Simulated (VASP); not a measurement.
## Mn: single point with PBE

Mn:

```xyz
1
Lattice="0.0000 1.7749 1.7749 1.7749 0.0000 1.7749 1.7749 1.7749 0.0000" Properties=species:S:1:pos:R:3 pbc="T T T"
Mn    0.0000    0.0000    0.0000
```

This isn't the form of Mn at room conditions, which is a 58-atom cubic cell.

* Program: VASP 6.6.1
* Task: single point
* Functional: PBE
* Potentials or basis: VASP PAW PBE potentials, release 64 (Mn_pv)
* Cutoff: 520 eV
* k mesh: 27 × 27 × 27
* Occupations: fermi-dirac, width 0.0612256 eV
* Spin: no spin polarisation

```
Pressure               : -10.3 GPa
Band gap on the k mesh : zero (an odd number of electrons rules out a gap without spin polarisation)
```

Levels at points of the mesh, in eV from the Fermi level:
```
           k point  band 5  band 6  band 7  band 8  band 9  band 10
(0.00, 0.00, 0.00)   -1.08   -1.08   -1.08    0.51    0.51    21.13
```

It took 32 s on 1 thread of Intel(R) Xeon(R) 6975P-C (Granite Rapids), with other jobs on the host, peak memory 0.18 GiB.

Caveat: the cell stands under tension; the run has no spin polarisation. Spin polarisation is off, so any magnetic state and its effect on volume and gap are missing.
